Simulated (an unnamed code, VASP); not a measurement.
# Ir: VASP beside the unnamed code

```xyz
1
Lattice="0.0000 1.9485 1.8621 1.9485 0.0000 1.8621 1.9485 1.9485 0.0000" Properties=species:S:1:pos:R:3 pbc="T T T"
Ir    0.0000    0.0000    0.0000
```

Change from the starting cell: strain +0.015 along x and y, -0.030 along z, atoms carried along.

Alike in both runs: task single point; functional PBEsol; k mesh 22 × 22 × 22; occupations gaussian, width 0.15 eV; no spin polarisation.

|  | VASP | unnamed code |
| --- | --- | --- |
| version | VASP 6.6.1 | unnamed code |
| potentials or method | VASP PAW PBE potentials, release 64 (Ir_sv_GW) | scalar-relativistic, plane waves, PAW |
| plane-wave cutoff (eV) | 560 | 420 |
| valence electrons in the cell | 17 | 17 |

|  | VASP | unnamed code | unnamed code less VASP |
| --- | --- | --- | --- |
| gap on the k mesh at the Fermi level (eV) | none | none | - |
| pressure (GPa) | -3.8 | -1.9 | +1.89 |
| traceless stress, the component that is largest in VASP (GPa) | 11.01 | 11.04 | +0.030 |

VASP's potentials were made for PBE, not for PBEsol. A gap of «none» marks a metal or a gap that the smearing closes.

Spin-orbit coupling is off throughout.

Cost of the runs:

|  | VASP | unnamed code |
| --- | --- | --- |
| wall time | not given | 8.2 s |
| run on | 1 core | 1 thread |
| processor | Intel Xeon Platinum 8375C (Ice Lake) | Intel Xeon Platinum 8259CL (Skylake/Cascade Lake) |
| launch command | `mpirun -np 1 vasp_std > vasp.out` | `dft run input.yaml --threads 1 --pin off --max-ram 2560MiB --backend cpu --events-out ev --progress --plain --runs-dir out` |

Each run was timed once on a shared host, so it is rough. A run may also have computed things that aren't shown. The unnamed code was a development build.
